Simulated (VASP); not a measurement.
# Ge: relaxation of the atoms with PBEsol

The system is Ge, a slab with vacuum.

```
CELL_PARAMETERS angstrom
4.01326 0.00000 0.00000
-2.00663 3.47559 0.00000
0.00000 0.00000 23.37280
ATOMIC_POSITIONS crystal
Ge 0.00000 0.00000 0.34094
Ge 0.33333 0.66667 0.37444
Ge 0.33333 0.66667 0.48274
Ge 0.66667 0.33333 0.51726
Ge 0.66667 0.33333 0.62556
Ge 0.00000 0.00000 0.65906
```

| Item | Value |
| --- | --- |
| Program | VASP 6.6.1 |
| Task | relaxation of the atoms |
| Functional | PBEsol |
| Potentials or basis | VASP PAW PBE potentials, release 64 (Ge_d) |
| Cutoff | 520 eV |
| k mesh | 7 × 7 × 1 |
| Occupations | fermi-dirac, width 0.02 eV |
| Spin | no spin polarisation |
| Dipole correction | yes |
| Further INCAR settings | ALGO = Normal; EDIFF = 1e-06; IBRION = 2; EDIFFG = -0.01; NSW = 32 |

| Property | Result |
| --- | --- |
| Energy gained by relaxing | 0.0 meV/atom |
| Ionic steps | 2 |
| Largest force after relaxing | 0.004 eV/Å |
| Band gap on the k mesh | zero (bands 42 and 43 overlap by 0.09 eV) |

Forces on the atoms (eV/Å):
```
Ge   0.000  0.000  0.001
Ge   0.000  0.000 -0.004
Ge   0.000  0.000 -0.003
Ge   0.000  0.000  0.003
Ge   0.000  0.000  0.004
Ge   0.000  0.000 -0.001
```

Final structure:
```
Ge
1.0
     4.01326    0.00000    0.00000
    -2.00663    3.47559    0.00000
     0.00000    0.00000   23.37280
Ge
6
Direct
  0.00000 0.00000 0.34095
  0.33333 0.66667 0.37442
  0.33333 0.66667 0.48273
  0.66667 0.33333 0.51727
  0.66667 0.33333 0.62558
  0.00000 0.00000 0.65905
```

Levels at points of the mesh, in eV from the Fermi level:
| k point | band 38 | band 39 | band 40 | band 41 | band 42 | band 43 | band 44 | band 45 | band 46 | band 47 |
| --- | --- | --- | --- | --- | --- | --- | --- | --- | --- | --- |
| (0.00, 0.00, 0.00) | -0.81 | -0.33 | -0.33 | 0.11 | 0.11 | 0.55 | 0.86 | 1.28 | 1.41 | 3.41 |

Wall time 2.5 min on 4 MPI ranks on Oxide Virtual Turin-like Processor (shared host), peak memory 0.46 GiB a rank.

Caveat: the PAW data sets were made with another functional, which shifts forces and pressure a little.
